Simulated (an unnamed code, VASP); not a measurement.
SnO: VASP beside the unnamed code

```xyz
4
Lattice="3.7655 0.0000 0.0000 0.0000 3.7655 0.0000 0.0000 0.0000 4.6574" Properties=species:S:1:pos:R:3 pbc="T T T"
Sn    1.8827    0.0000    1.1437
Sn    0.0000    1.8827    3.5137
O     0.0000    0.0000    0.0000
O     1.8827    1.8827    0.0000
```

Alike in both runs: functional LDA; k mesh 10 × 10 × 8; occupations gaussian, width 0.1 eV; no spin polarisation.

The unnamed code relaxed the structure, and its values are those at the end. VASP's run is a single point on that final structure, the one shown.

```csv
,VASP,unnamed code
version,VASP 6.6.1,unnamed code
potentials or method,"VASP PAW LDA potentials, release 64 (Sn_d, O)","scalar-relativistic, plane waves, PAW"
plane-wave cutoff (eV),600,420
valence electrons in the cell,40,40
```

The unnamed code gave:

```
gap on the k mesh at the Fermi level (eV) : none
pressure (GPa)                            : 0.0
rms of the force components (eV/Å)        : 0.000
```

Q: Which values does VASP return?

A: gap on the k mesh at the Fermi level (eV): none; pressure (GPa): 0.4; rms of the force components (eV/Å): 0.056.

The unnamed code warns that its potentials were made for another functional, while VASP's fit it. LDA's correlation is that of Perdew and Zunger in VASP and of Perdew and Wang (1992) in the unnamed code. A gap of «none» marks a metal or a gap that the smearing closes.

Time and hardware:

- unnamed code: 50 s of wall time on 2 threads of an Intel Xeon at 2.6 GHz (Ice Lake), started by `dft run input.yaml --threads 2 --pin off --max-ram 6144MiB --backend cpu --events-out ev --progress --plain --runs-dir out`.

Each run was timed once on a host shared with other jobs, which can slow it. The unnamed code's time covers its whole relaxation, of 5 steps. The unnamed code was a development build. These times show the scale of the cost.
